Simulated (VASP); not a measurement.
# AgCl (F-43m) in VASP: single point with HSE06

Aim: the single point of AgCl with HSE06.

Everything below comes from runs of VASP 6.6.1. Logs are shortened: lines on timing, memory, paths and dates and some standing lists are left out, and cuts for length are marked.

### Step 1. The cell of the first run

It takes space group F-43m (No. 216, cubic). Conventional cell: a = 5.987 Å, b = 5.987 Å, c = 5.987 Å, α = 90.00°, β = 90.00°, γ = 90.00°. Within 3.4 Å of Ag (site symmetry -43m) lie 4 Cl at 2.59 Å. Within 3.4 Å of Cl (site symmetry -43m) lie 4 Ag at 2.59 Å.

### Step 2. Single point, HSE06

Input file POSCAR:

```
AgCl
1.0
    0.0000000000      2.9932651224      2.9932651224
    2.9932651224      0.0000000000      2.9932651224
    2.9932651224      2.9932651224      0.0000000000
Ag Cl
1 1
Direct
    0.0000000000      0.0000000000      0.0000000000
    0.2500000000      0.2500000000      0.2500000000
```

Input file INCAR.step1:

```
PREC = Accurate
ENCUT = 520
EDIFF = 1E-5
ISMEAR = 0
SIGMA = 0.01
LREAL = False
LASPH = True
NELM = 80
ALGO = Normal
ISIF = 2
LWAVE = True
NBANDS = 16
GGA = PE
```

Input file INCAR.step2:

```
PREC = Accurate
ENCUT = 520
EDIFF = 1E-6
ISMEAR = 0
SIGMA = 0.01
LREAL = False
LASPH = True
NELM = 80
ALGO = Normal
ISIF = 2
LWAVE = False
LCHARG = True
GGA = PE
LHFCALC = True
HFSCREEN = 0.2079
PRECFOCK = Normal
LELF = True
LVHAR = True
NBANDS = 16
ISTART = 1
```

Input file KPOINTS:

```
regular mesh
0
Gamma
  6 6 6
```

Potentials or basis: VASP PAW PBE potentials, release 64 (Ag, Cl).

Launch:

```console
cat potpaw_PBE.64/Ag/POTCAR potpaw_PBE.64/Cl/POTCAR > POTCAR
cp INCAR.step1 INCAR
mpirun -np 1 vasp_std > vasp.out
cp INCAR.step2 INCAR
mpirun -np 1 vasp_std > vasp.out
```

OUTCAR:

```text
PREC = Accurate
   ENCUT = 520
   EDIFF = 1E-6
   ISMEAR = 0
   LREAL = False
   LASPH = True
   NELM = 80
   ISIF = 2
   GGA = PE
   LHFCALC = True
   HFSCREEN = 0.2079
   PRECFOCK = Normal
   ISTART = 1

 ion  position               nearest neighbor table
   1  0.000  0.000  0.000-   2 2.59   2 2.59   2 2.59   2 2.59
   2  0.250  0.250  0.250-   1 2.59   1 2.59   1 2.59   1 2.59

  LATTYP: Found a face centered cubic cell.
 ALAT       =     5.9865302448

  Lattice vectors:

 A1 = (   0.0000000000,   2.9932651224,   2.9932651224)
 A2 = (   2.9932651224,   0.0000000000,   2.9932651224)
 A3 = (   2.9932651224,   2.9932651224,   0.0000000000)

Analysis of symmetry for initial positions (statically):
=====================================================================
 Subroutine PRICEL returns:
 Original cell was already a primitive cell.

 Routine SETGRP: Setting up the symmetry group for a
 face centered cubic supercell.

 Subroutine GETGRP returns: Found 24 space group operations
 (whereof 24 operations were pure point group operations)
 out of a pool of 48 trial point group operations.

The static configuration has the point symmetry T_d .

Analysis of symmetry for dynamics (positions and initial velocities):
=====================================================================
 Subroutine PRICEL returns:
 Original cell was already a primitive cell.

 Routine SETGRP: Setting up the symmetry group for a
 face centered cubic supercell.

 Subroutine GETGRP returns: Found 24 space group operations
 (whereof 24 operations were pure point group operations)
 out of a pool of 48 trial point group operations.

The dynamic configuration has the point symmetry T_d .

 Subroutine INISYM returns: Found 24 space group operations
 (whereof 24 operations are pure point group operations),
 and found     1 'primitive' translations

----------------------------------------------------------------------------------------

                                     Primitive cell

  volume of cell :      53.6371

  direct lattice vectors                    reciprocal lattice vectors
     0.000000000  2.993265122  2.993265122    -0.167041668  0.167041668  0.167041668
     2.993265122  0.000000000  2.993265122     0.167041668 -0.167041668  0.167041668
     2.993265122  2.993265122  0.000000000     0.167041668  0.167041668 -0.167041668

  length of vectors
     4.233116132  4.233116132  4.233116132     0.289324657  0.289324657  0.289324657

  position of ions in fractional coordinates (direct lattice)
     0.000000000  0.000000000  0.000000000
     0.250000000  0.250000000  0.250000000

  ion indices of the primitive-cell ions
   primitive index   ion index
                 1           1
                 2           2

----------------------------------------------------------------------------------------

 KPOINTS: regular mesh

Automatic generation of k-mesh.
 Grid dimensions read from file:
 generate k-points for:    6    6    6

 Generating k-lattice:

  Cartesian coordinates                     Fractional coordinates (reciprocal lattice)
    -0.027840278  0.027840278  0.027840278     0.166666667  0.000000000  0.000000000
     0.027840278 -0.027840278  0.027840278     0.000000000  0.166666667  0.000000000
     0.027840278  0.027840278 -0.027840278     0.000000000  0.000000000  0.166666667

  Length of vectors
     0.048220776  0.048220776  0.048220776

  Shift w.r.t. Gamma in fractional coordinates (k-lattice)
     0.000000000  0.000000000  0.000000000

 Subroutine IBZKPT returns following result:
 ===========================================

 Found     16 irreducible k-points:

 Following reciprocal coordinates:
            Coordinates               Weight
  0.000000  0.000000  0.000000      1.000000
  0.166667  0.000000  0.000000      8.000000
  0.333333  0.000000  0.000000      8.000000
  0.500000  0.000000  0.000000      4.000000
  0.166667  0.166667  0.000000      6.000000
  0.333333  0.166667  0.000000     24.000000
[... 8 lines left out ...]
 -0.333333  0.333333  0.166667     24.000000
 -0.333333  0.500000  0.166667     12.000000
   k-points           NKPTS =     16   k-points in BZ     NKDIM =    216   number of bands    NBANDS=     16
   number of dos      NEDOS =    301   number of ions     NIONS =      2
   total plane-waves  NPLWV =  32768
   dimension x,y,z NGX =    32 NGY =   32 NGZ =   32
   dimension x,y,z NGXF=    64 NGYF=   64 NGZF=   64
   ions per type =               1   1
   NGX,Y,Z   is equivalent  to a cutoff of  12.57, 12.57, 12.57 a.u.
   NGXF,Y,Z  is equivalent  to a cutoff of  25.13, 25.13, 25.13 a.u.
 SYSTEM =  unknown system
   PREC   = accura    normal or accurate (medium, high low for compatibility)
   ISTART =      1    job   : 0-new  1-cont  2-samecut
   ICHARG =      0    charge: 1-file 2-atom 10-const
   ISPIN  =      1    spin polarized calculation?
   LNONCOLLINEAR =      F non collinear calculations
   LSORBIT =      F    spin-orbit coupling
   LASPH  =      T    aspherical Exc in radial PAW
   ENCUT  =  520.0 eV  38.22 Ry    6.18 a.u.   7.87  7.87  7.87*2*pi/ulx,y,z
   NELM   =     80;   NELMIN=  2; NELMDL=  0     # of ELM steps
   EDIFF  = 0.1E-05   stopping-criterion for ELM
   LREAL  =      F    real-space projection
   EDIFFG = 0.1E-04   stopping-criterion for IOM
   NSW    =      0    number of steps for IOM
   IBRION =     -1    ionic relax: 0-MD 1-quasi-New 2-CG
   NFREE  =      0    steps in history (QN), initial steepest desc. (CG)
   ISIF   =      2    stress and relaxation
   ISYM   =      3    0-nonsym 1-usesym 2-fastsym
   POTIM  = 0.5000    time-step for ionic-motion
   TEBEG  =    0.0;   TEEND  =   0.0 temperature during run
   PSTRESS=    0.0 pullay stress
   NELECT =      18.0000    total number of electrons
   NUPDOWN=      -1.0000    fix difference up-down
   EMIN   =  10.00;   EMAX   =-10.00  energy-range for DOS
   EFERMI =   0.00;   METHOD = LEGACY
   ISMEAR =     0;   SIGMA  =   0.01  broadening in eV -4-tet -1-fermi 0-gaus
   EFERMI_NEDOS =   21; number of points for ismear=-14 and -15
   IALGO  =     38    algorithm
   IMIX   =      1    mixing-type and parameters
     AMIX     =   0.40;   BMIX     =  1.00
     AMIX_MAG =   1.60;   BMIX_MAG =  1.00
  volume/ion in A,a.u.               =      26.82       180.98
  Fermi-wavevector in a.u.,A,eV,Ry     =   1.137655  2.149856 17.609453  1.294258
  Thomas-Fermi vector in A             =   2.274360
   LORBIT       =      0    0 simple, 1 ext, 2 COOP (PROOUT), +10 PAW based schemes
   GGA     = PE    functional components
   LHFCALC =     T    Hartree Fock is set to
   PRECFOCK=normal    Normal, Fast or Accurate (Low or Medium for compatibility)
   ENCUT4O =  -1.0   cutoff for four orbital integrals eV
   NKREDX  =     1    reduce k-point grid by
   NKREDY  =     1    reduce k-point grid by
   NKREDZ  =     1    reduce k-point grid by
   AEXX    =    0.2500 exact exchange contribution
   HFSCREEN=    0.2079 screening length (either q_TF or 0.3 A-1)
   HFSCREENC=   0.2079 screening length for correlation (either q_TF or 0.3 A-1)
   ENCUTFOCK=  -1.0 apply spherical cutoff to Coloumb kernel
   IVDW    =     0    specifies the selected vdW correction
   LEPSILON=     F    determine dielectric tensor
   LRPA    =     F    only Hartree local field effects (RPA)
 non-spin polarized calculation
 Gauss-broadening in eV      SIGMA  =   0.01
  energy-cutoff  :      520.00
  volume of cell :       53.64
 maximum number of plane-waves:      1464
  NGX = 24; NGY = 24; NGZ = 24

 number of electron      17.9999995 magnetization

 Free energy of the ion-electron system (eV)
  ---------------------------------------------------
  ext. energy  EPLUGINS =         0.00000000
  ---------------------------------------------------
  free energy    TOTEN  =        -6.67652123 eV

  energy without entropy =       -6.67652123  energy(sigma->0) =       -6.67652123

 E-fermi :   0.8247     XC(G=0):  -7.0790

 val. band max:        0.7511763042   @ k =   0.0000   0.0000   0.0000
 cond. band min:       3.4481788884   @ k =   0.0000   0.0000   0.0000
 fundamental gap:      2.6970025842
 Fermi energy:         0.8247158425

 k-point     1 :       0.0000    0.0000    0.0000
  band No.  band energies     occupation
      1     -15.2163      2.00000
      2      -3.6711      2.00000
      3      -3.6711      2.00000
      4      -3.6711      2.00000
      5      -1.7828      2.00000
      6      -1.7828      2.00000
[... 8 lines left out ...]
     15      15.0860      0.00000
     16      15.2751      0.00000

 k-point     2 :       0.1667    0.0000    0.0000
  band No.  band energies     occupation
      1     -15.1682      2.00000
      2      -3.6794      2.00000
      3      -3.6118      2.00000
      4      -3.6118      2.00000
      5      -1.7881      2.00000
      6      -1.7881      2.00000
[... 8 lines left out ...]
     15      14.2691      0.00000
     16      15.1699      0.00000

 k-point     3 :       0.3333    0.0000    0.0000
  band No.  band energies     occupation
      1     -15.0708      2.00000
      2      -3.5832      2.00000
      3      -3.4981      2.00000
      4      -3.4981      2.00000
      5      -1.7610      2.00000
      6      -1.7610      2.00000
[... 8 lines left out ...]
     15      14.5729      0.00000
     16      14.5729      0.00000

 k-point     4 :       0.5000    0.0000    0.0000
  band No.  band energies     occupation
      1     -15.0214      2.00000
      2      -3.4456      2.00000
      3      -3.4456      2.00000
      4      -3.4284      2.00000
      5      -1.7200      2.00000
      6      -1.7200      2.00000
[... 8 lines left out ...]
     15      15.9196      0.00000
     16      15.9196      0.00000
[... 172 lines left out ...]
 k-point    14 :       0.5000    0.3333    0.1667
  band No.  band energies     occupation
      1     -15.0071      2.00000
      2      -3.6394      2.00000
      3      -3.3431      2.00000
      4      -3.2288      2.00000
      5      -1.8058      2.00000
      6      -1.7132      2.00000
[... 8 lines left out ...]
     15      15.9799      0.00000
     16      16.2038      0.00000

 k-point    15 :      -0.3333    0.3333    0.1667
  band No.  band energies     occupation
      1     -14.9748      2.00000
      2      -3.5342      2.00000
      3      -3.3067      2.00000
      4      -3.0809      2.00000
      5      -1.8582      2.00000
      6      -1.6813      2.00000
[... 8 lines left out ...]
     15      15.3446      0.00000
     16      16.4142      0.00000

 k-point    16 :      -0.3333    0.5000    0.1667
  band No.  band energies     occupation
      1     -14.9591      2.00000
      2      -3.6525      2.00000
      3      -3.1400      2.00000
      4      -3.0303      2.00000
      5      -1.7788      2.00000
      6      -1.5513      2.00000
[... 8 lines left out ...]
     15      16.0347      0.00000
     16      16.0660      0.00000

------------------------ aborting loop because EDIFF is reached ----------------------------------------

  FORCE on cell =-STRESS in cart. coord.  units (eV):
  Direction    XX          YY          ZZ          XY          YZ          ZX
  --------------------------------------------------------------------------------------
  -------------------------------------------------------------------------------------
  Total        0.3133731      0.3133731      0.3133731      0.0000000      0.0000000      0.0000000
  in kB        9.3606659      9.3606659      9.3606659      0.0000000      0.0000000      0.0000000
  external PRESSURE =       9.3606659 kB  Pullay stress =       0.0000000 kB

 VOLUME and BASIS-vectors are now :
 -----------------------------------------------------------------------------
  energy-cutoff  :      520.00
  volume of cell :       53.64
      direct lattice vectors                 reciprocal lattice vectors
     0.000000000  2.993265122  2.993265122    -0.167041668  0.167041668  0.167041668
     2.993265122  0.000000000  2.993265122     0.167041668 -0.167041668  0.167041668
     2.993265122  2.993265122  0.000000000     0.167041668  0.167041668 -0.167041668

 POSITION                                       TOTAL-FORCE (eV/Angst)
 -----------------------------------------------------------------------------------
      0.00000      0.00000      0.00000         0.000000      0.000000     -0.000000
      1.49663      1.49663      1.49663        -0.000000     -0.000000      0.000000
 -----------------------------------------------------------------------------------
    total drift:                                0.000024      0.000075      0.000012

  FREE ENERGIE OF THE ION-ELECTRON SYSTEM (eV)
  ---------------------------------------------------
  free  energy   TOTEN  =        -6.6765212280 eV

  energy  without entropy=       -6.6765212280  energy(sigma->0) =       -6.67652123
```

Wall time 23 min (1 thread of Intel Xeon Platinum 8259CL at 2.50GHz (Skylake/Cascade Lake), shared host); peak memory 0.3 GiB.

Results:

| Item | Value |
| --- | --- |
| Free energy | -6.6765 eV |
| Pressure | 0.9 GPa |
| Band gap on the k mesh | 2.70 eV |

Caveat: the structure was generated, so it needn't be the stable form of AgCl; the PAW data sets were made with another functional, which shifts forces and pressure a little.
